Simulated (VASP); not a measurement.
# MoS2 in VASP: a series of runs

Runs on MoS2. Level: PBEsol. Tasks: single point.

Everything below comes from runs of VASP 6.6.1. Logs are shortened: lines on timing, memory, paths and dates and some standing lists are left out, and cuts for length are marked.

### 1 The cell of the first run

The cell holds a slab with vacuum, 6 atoms: a = 3.131 Å, b = 3.131 Å, c = 21.303 Å, α = 90.00°, β = 90.00°, γ = 120.00°.

### 2 Single point, PBEsol

Contents of INCAR:

```
SYSTEM = MoS2
ALGO = Normal
EDIFF = 1E-6
ENCUT = 500
GGA = PS
GGA_COMPAT = .FALSE.
ISIF = 2
ISMEAR = -1
LASPH = .TRUE.
LCHARG = .TRUE.
LELF = .TRUE.
LREAL = .FALSE.
LVHAR = .TRUE.
LWAVE = .FALSE.
NBANDS = 35
NELM = 120
PREC = Accurate
SIGMA = 0.15
```

Contents of KPOINTS:

```
k-points
0
G
  8 8 1
  0 0 0
```

Contents of POSCAR:

```
MoS2
1.0
    3.1305552995      0.0000000000      0.0000000000
   -1.5652781413      2.7111410019      0.0000000000
    0.0000000000      0.0000000000     21.3031668263
Mo S
2 4
Direct
    0.6666666667      0.3333333333      0.1488400000
    0.3333333333      0.6666666667      0.8511600000
    0.3333333333      0.6666666667      0.2203750000
    0.6666666667      0.3333333333      0.9227490000
    0.3333333333      0.6666666667      0.0772510000
    0.6666666667      0.3333333333      0.7796250000
```

Potentials or basis: VASP PAW PBE potentials, release 64 (Mo_sv, S).

Command:

```bash
$ cat potpaw_PBE.64/Mo_sv/POTCAR potpaw_PBE.64/S/POTCAR > POTCAR
$ mpirun -np 1 vasp_std > vasp.out
```

OUTCAR:

```text
SYSTEM = MoS2
   EDIFF = 1E-6
   ENCUT = 500
   GGA = PS
   ISIF = 2
   ISMEAR = -1
   LASPH = .TRUE.
   LREAL = .FALSE.
   NELM = 120
   PREC = Accurate

 ion  position               nearest neighbor table
   1  0.667  0.333  0.149-   3 2.36   3 2.36   3 2.36   5 2.36   5 2.36   5 2.36
   2  0.333  0.667  0.851-   6 2.36   6 2.36   6 2.36   4 2.36   4 2.36   4 2.36
   3  0.333  0.667  0.220-   1 2.36   1 2.36   1 2.36
   4  0.667  0.333  0.923-   2 2.36   2 2.36   2 2.36
   5  0.333  0.667  0.077-   1 2.36   1 2.36   1 2.36
   6  0.667  0.333  0.780-   2 2.36   2 2.36   2 2.36

  LATTYP: Found a hexagonal cell.
 ALAT       =     3.1305552995
 C/A-ratio  =     6.8049163130

  Lattice vectors:

 A1 = (   3.1305552995,   0.0000000000,   0.0000000000)
 A2 = (  -1.5652781413,   2.7111410019,   0.0000000000)
 A3 = (   0.0000000000,   0.0000000000,  21.3031668263)

Analysis of symmetry for initial positions (statically):
=====================================================================
 Subroutine PRICEL returns:
 Original cell was already a primitive cell.

 Routine SETGRP: Setting up the symmetry group for a
 hexagonal supercell.

 Subroutine GETGRP returns: Found 12 space group operations
 (whereof 12 operations were pure point group operations)
 out of a pool of 24 trial point group operations.

The static configuration has the point symmetry D_3d.

Analysis of symmetry for dynamics (positions and initial velocities):
=====================================================================
 Subroutine PRICEL returns:
 Original cell was already a primitive cell.

 Routine SETGRP: Setting up the symmetry group for a
 hexagonal supercell.

 Subroutine GETGRP returns: Found 12 space group operations
 (whereof 12 operations were pure point group operations)
 out of a pool of 24 trial point group operations.

The dynamic configuration has the point symmetry D_3d.

 Subroutine INISYM returns: Found 12 space group operations
 (whereof 12 operations are pure point group operations),
 and found     1 'primitive' translations

----------------------------------------------------------------------------------------

                                     Primitive cell

  volume of cell :     180.8080

[... 80 lines left out ...]
   NELM   =    120;   NELMIN=  2; NELMDL= -5     # of ELM steps
   EDIFF  = 0.1E-05   stopping-criterion for ELM
   LREAL  =      F    real-space projection
   EDIFFG = 0.1E-04   stopping-criterion for IOM
   NSW    =      0    number of steps for IOM
   IBRION =     -1    ionic relax: 0-MD 1-quasi-New 2-CG
   NFREE  =      0    steps in history (QN), initial steepest desc. (CG)
   ISIF   =      2    stress and relaxation
   ISYM   =      2    0-nonsym 1-usesym 2-fastsym
   POTIM  = 0.5000    time-step for ionic-motion
   TEBEG  =    0.0;   TEEND  =   0.0 temperature during run
   PSTRESS=    0.0 pullay stress
   NELECT =      52.0000    total number of electrons
   NUPDOWN=      -1.0000    fix difference up-down
   EMIN   =  10.00;   EMAX   =-10.00  energy-range for DOS
   EFERMI =   0.00;   METHOD = LEGACY
   ISMEAR =    -1;   SIGMA  =   0.15  broadening in eV -4-tet -1-fermi 0-gaus
   EFERMI_NEDOS =   21; number of points for ismear=-14 and -15
   IALGO  =     38    algorithm
   IMIX   =      4    mixing-type and parameters
     AMIX     =   0.40;   BMIX     =  1.00
     AMIX_MAG =   1.60;   BMIX_MAG =  1.00
  volume/ion in A,a.u.               =      30.13       203.36
  Fermi-wavevector in a.u.,A,eV,Ry     =   1.080613  2.042062 15.887846  1.167724
  Thomas-Fermi vector in A             =   2.216608
   LORBIT       =      0    0 simple, 1 ext, 2 COOP (PROOUT), +10 PAW based schemes
   GGA     = PS    functional components
   LHFCALC =     F    Hartree Fock is set to
   AEXX    =    0.0000 exact exchange contribution
   IVDW    =     0    specifies the selected vdW correction
   LEPSILON=     F    determine dielectric tensor
   LRPA    =     F    only Hartree local field effects (RPA)
 non-spin polarized calculation
  energy-cutoff  :      500.00
  volume of cell :      180.81
 maximum number of plane-waves:      4636
 NGX is ok and might be reduce to    24

 number of electron      51.9999995 magnetization

 Free energy of the ion-electron system (eV)
  ---------------------------------------------------
  ext. energy  EPLUGINS =         0.00000000
  ---------------------------------------------------
  free energy    TOTEN  =       -46.81676312 eV

  energy without entropy =      -46.81318018  energy(sigma->0) =      -46.81497165

 E-fermi :   2.5354     XC(G=0):  -6.8537

 val. band max:        1.9708726588   @ k =   0.0000   0.0000   0.0000
 cond. band min:       3.4888718488   @ k =   0.3750   0.2500   0.0000
 fundamental gap:      1.5179991900
 Fermi energy:         2.5353712052

 k-point     1 :       0.0000    0.0000    0.0000
  band No.  band energies     occupation
      1     -59.1235      2.00000
      2     -59.1235      2.00000
      3     -33.3572      2.00000
      4     -33.3572      2.00000
      5     -33.0867      2.00000
      6     -33.0867      2.00000
[... 369 lines left out ...]
     34       6.7886      0.00000
     35       8.4940      0.00000

------------------------ aborting loop because EDIFF is reached ----------------------------------------

  FORCE on cell =-STRESS in cart. coord.  units (eV):
  Direction    XX          YY          ZZ          XY          YZ          ZX
  --------------------------------------------------------------------------------------
  -------------------------------------------------------------------------------------
  Total        2.3366359      2.3366370      4.6240498     -0.0000004      0.0000000     -0.0000000
  in kB       20.7054170     20.7054260     40.9746670     -0.0000038      0.0000000     -0.0000000
  external PRESSURE =      27.4618367 kB  Pullay stress =       0.0000000 kB

 VOLUME and BASIS-vectors are now :
 -----------------------------------------------------------------------------
  energy-cutoff  :      500.00
  volume of cell :      180.81
      direct lattice vectors                 reciprocal lattice vectors
     3.130555300  0.000000000  0.000000000     0.319432147  0.184424254  0.000000000
    -1.565278141  2.711141002  0.000000000     0.000000000  0.368848392  0.000000000
     0.000000000  0.000000000 21.303166826     0.000000000  0.000000000  0.046941378

 POSITION                                       TOTAL-FORCE (eV/Angst)
 -----------------------------------------------------------------------------------
      1.56528      0.90371      3.17076         0.000000     -0.000000     -0.006101
     -0.00000      1.80743     18.13240         0.000000      0.000000      0.006101
     -0.00000      1.80743      4.69469        -0.000000     -0.000000      0.775356
      1.56528      0.90371     19.65748        -0.000000     -0.000000      0.780957
     -0.00000      1.80743      1.64569        -0.000000      0.000000     -0.780957
      1.56528      0.90371     16.60848        -0.000000      0.000000     -0.775356
 -----------------------------------------------------------------------------------
    total drift:                                0.000000     -0.000000      0.000000

  FREE ENERGIE OF THE ION-ELECTRON SYSTEM (eV)
  ---------------------------------------------------
  free  energy   TOTEN  =       -46.8167631235 eV

  energy  without entropy=      -46.8131801796  energy(sigma->0) =      -46.81497165
```

OSZICAR:

```text
N       E                     dE             d eps       ncg     rms          rms(c)
DAV:   1     0.427315647458E+03    0.42732E+03   -0.28024E+04   828   0.128E+03
DAV:   2    -0.243932047220E+02   -0.45171E+03   -0.43975E+03   888   0.328E+02
DAV:   3    -0.489820958972E+02   -0.24589E+02   -0.24206E+02   888   0.701E+01
[... 14 lines left out ...]
DAV:  18    -0.468167218579E+02   -0.33386E-04   -0.11566E-06   620   0.384E-03    0.885E-03
DAV:  19    -0.468167478678E+02   -0.26010E-04   -0.58747E-07   557   0.296E-03    0.261E-03
DAV:  20    -0.468167604362E+02   -0.12568E-04   -0.37042E-07   563   0.168E-03    0.189E-03
DAV:  21    -0.468167625372E+02   -0.21011E-05   -0.97353E-08   463   0.106E-03    0.761E-04
DAV:  22    -0.468167631235E+02   -0.58628E-06   -0.24068E-08   416   0.468E-04
   1 F= -.46816763E+02 E0= -.46814972E+02  d E =-.358294E-02
```

stdout:

```text
POSCAR found type information on POSCAR MoS
 POSCAR found :  2 types and       6 ions
 scaLAPACK will be used
 -----------------------------------------------------------------------------
|                                                                             |
|                                                                             |
|     You enforced a specific xc type in the INCAR file but a different       |
|     I HOPE YOU KNOW WHAT YOU ARE DOING!                                     |
|                                                                             |
 -----------------------------------------------------------------------------

 LDA part: xc-table for (Slater+PW92), standard interpolation
 POSCAR, INCAR and KPOINTS ok, starting setup
 FFT: planning ... GRIDC
 FFT: planning ... GRID_SOFT
 FFT: planning ... GRID
 WAVECAR not read
 entering main loop
```

Run time: 77 s. Hardware: 1 thread of Intel Xeon 8481C, shared host; peak memory 0.3 GiB.

What came out:

- Free energy: -46.8168 eV
- Largest force: 0.781 eV/Å
- Band gap on the k mesh: 1.52 eV (least direct gap 2.10 eV)

Forces in eV/Å, atoms in the order of the input:
```
Mo   0.000  0.000 -0.006
Mo   0.000  0.000  0.006
S    0.000  0.000  0.775
S    0.000  0.000  0.781
S    0.000  0.000 -0.781
S    0.000  0.000 -0.775
```

Caveat: there is no dipole correction, which matters where the two faces differ; the PAW data sets were made with another functional, which shifts forces and pressure a little.

(Part 1 of 2 ends here.)
